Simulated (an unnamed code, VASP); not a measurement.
One calculation of K4Mg3MnF12, two programs

```
K Mn Mg F
1.0
     3.98970    3.98970    0.00000
    -3.98970    3.98970    0.00000
     0.00000    0.00000    7.97940
K Mn Mg F
4 1 3 12
Direct
  0.50000 0.00000 0.25252
  0.50000 0.00000 0.74748
  0.00000 0.50000 0.25252
  0.00000 0.50000 0.74748
  0.00000 0.00000 0.00000
  0.00000 0.00000 0.50000
  0.50000 0.50000 0.00000
  0.50000 0.50000 0.50000
  0.25796 0.74204 0.00000
  0.25045 0.74955 0.50000
  0.74204 0.25796 0.00000
  0.74955 0.25045 0.50000
  0.25796 0.25796 0.00000
  0.25045 0.25045 0.50000
  0.74204 0.74204 0.00000
  0.74955 0.74955 0.50000
  0.00000 0.00000 0.25899
  0.00000 0.00000 0.74101
  0.50000 0.50000 0.25161
  0.50000 0.50000 0.74839
```

Alike in both runs: task single point; functional PBEsol; k mesh 3 × 3 × 2; occupations gaussian, width 0.05 eV; collinear spin.

|  | VASP | unnamed code |
| --- | --- | --- |
| version | VASP 6.6.1 | unnamed code |
| potentials or method | VASP PAW PBE potentials, release 64 (K_sv, Mn_pv, Mg, F) | scalar-relativistic, plane waves, PAW |
| plane-wave cutoff (eV) | 520 | 420 |
| valence electrons in the cell | 139 | 165 |

|  | VASP | unnamed code | unnamed code less VASP |
| --- | --- | --- | --- |
| gap on the k mesh at the Fermi level (eV) | 2.61 | 2.62 | +0.004 |
| least direct gap on the mesh (eV) | 2.61 | 2.62 | +0.004 |
| pressure (GPa) | 2.6 | 2.9 | +0.25 |
| rms of the force components (eV/Å) | 0.027 | 0.044 | +0.0170 |
| net moment per atom (μB) | 0.25 | 0.25 | 0.000 |
| size of the moment on the site where the two differ most (μB) | 4.53 | 4.09 | -0.439 |

VASP's potentials were made for PBE, not for PBEsol. Site moments also hang on the region over which each program counts them. Atom by atom the forces differ by 0.017 eV/Å (rms over components). VASP's potentials hold 139 valence electrons a cell and the unnamed code's 165, so a difference there can come from the potentials and not from the codes.

Run times:

- unnamed code: 5.2 s of wall time on 8 threads of an Intel Xeon 6975P-C (Granite Rapids), started by `dft run input.yaml --threads 8 --pin off --max-ram 14336MiB --backend cpu --events-out ev --progress --plain --runs-dir out`.

Each time is that of a single run on a host shared with other jobs, which can slow it. A time includes anything else that the run computed. The unnamed code was a development build.
